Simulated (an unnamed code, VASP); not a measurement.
C: VASP beside the unnamed code

```
C
1.0
     1.20852    0.69774    3.22814
    -1.20852    0.69774    3.22814
     0.00000   -1.39548    3.22814
C
2
Direct
  0.16658 0.16658 0.16658
  0.83342 0.83342 0.83342
```

Change from the starting cell: mode 5 frozen in at +0.000 Å, equal normal strain along x, y and z -0.0167.

Alike in both runs: task single point; functional PBEsol; dispersion D3(BJ); k mesh 15 × 15 × 15; occupations gaussian, width 0.05 eV; no spin polarisation.

```csv
,VASP,unnamed code
version,VASP 6.6.1,unnamed code
potentials or method,"VASP PAW PBE potentials, release 64 (C)","scalar-relativistic, plane waves, PAW"
plane-wave cutoff (eV),520,520
valence electrons in the cell,8,8
```

```tsv
	VASP	unnamed code	unnamed code less VASP
gap on the k mesh at the Fermi level (eV)	0.81	0.81	-0.001
least direct gap on the mesh (eV)	0.81	0.81	-0.001
pressure (GPa)	17.7	16.9	-0.80
traceless stress, the component that is largest in VASP (GPa)	-17.16	-16.26	+0.902
```

VASP's potentials were made for PBE, not for PBEsol, and the unnamed code warns of the same on its side.

Time and hardware:

|  | VASP | unnamed code |
| --- | --- | --- |
| wall time | not given | 4.5 s |
| run on | 1 core | 1 thread |
| processor | Intel Xeon 6975P-C (Granite Rapids) | AMD EPYC 7R43 (Zen 3) |
| launch command | `mpirun -np 1 vasp_std > vasp.out` | `dft run input.yaml --threads 1 --pin off --max-ram 2048MiB --backend cpu --events-out ev --progress --plain --runs-dir out` |

Each time is that of a single run on a host shared with other jobs, which can slow it. A run may also have computed things that aren't shown. The unnamed code was a development build. These times show the scale of the cost.
